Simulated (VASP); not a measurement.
Set up this calculation in VASP 6.6.1, as the native input.

| Quantity | Value |
| --- | --- |
| Task | single point |
| Functional | PBEsol |
| Potentials or basis | VASP PAW PBE potentials, release 64 (W_sv, C) |
| Cutoff | 520 eV |
| k mesh | 18 × 18 × 16 |
| Occupations | fermi-dirac, width 0.08 eV |
| Spin | no spin polarisation |
| Dipole correction | no |
| Further INCAR settings | ALGO = Normal; EDIFF = 1e-06; NBANDS = 16 |

The structure of WC lies in POSCAR:

```
WC
1.0
    2.8629113554      0.0000000000      0.0000000000
   -1.4314556777      2.4793539625      0.0000000000
    0.0000000000      0.0000000000      2.8006367875
W C
1 1
Direct
    0.0000000000      0.0000000000      0.0000000000
    0.6666666667      0.3333333333      0.5000000000
```

These files were run (other wordings do the same):

INCAR

```
SYSTEM = WC
ALGO = Normal
EDIFF = 1E-6
ENCUT = 520
GGA = PS
ISIF = 2
ISMEAR = -1
LASPH = .TRUE.
LCHARG = .FALSE.
LREAL = .FALSE.
LWAVE = .FALSE.
NBANDS = 16
NELM = 100
PREC = Accurate
SIGMA = 0.08
```

KPOINTS

```
k-points
0
G
  18 18 16
  0 0 0
```

Potentials or basis: VASP PAW PBE potentials, release 64 (W_sv, C).

Launch:

```sh
$ cat potpaw_PBE.64/W_sv/POTCAR potpaw_PBE.64/C/POTCAR > POTCAR
$ mpirun -np 1 vasp_std > vasp.out
```

It gave:

| Quantity | Value |
| --- | --- |
| Pressure | 16.5 GPa |
| Band gap on the k mesh | zero (bands 9 and 10 overlap by 1.30 eV) |

Caveat: the cell stands under pressure; the PAW data sets were made with another functional, which shifts forces and pressure a little; spin-orbit coupling is left out, which moves the levels of the heavy elements.

Run time: 72 s on 1 thread of AMD EPYC 7R13 Processor (Zen 3), on a shared host, peak memory 0.2 GiB.
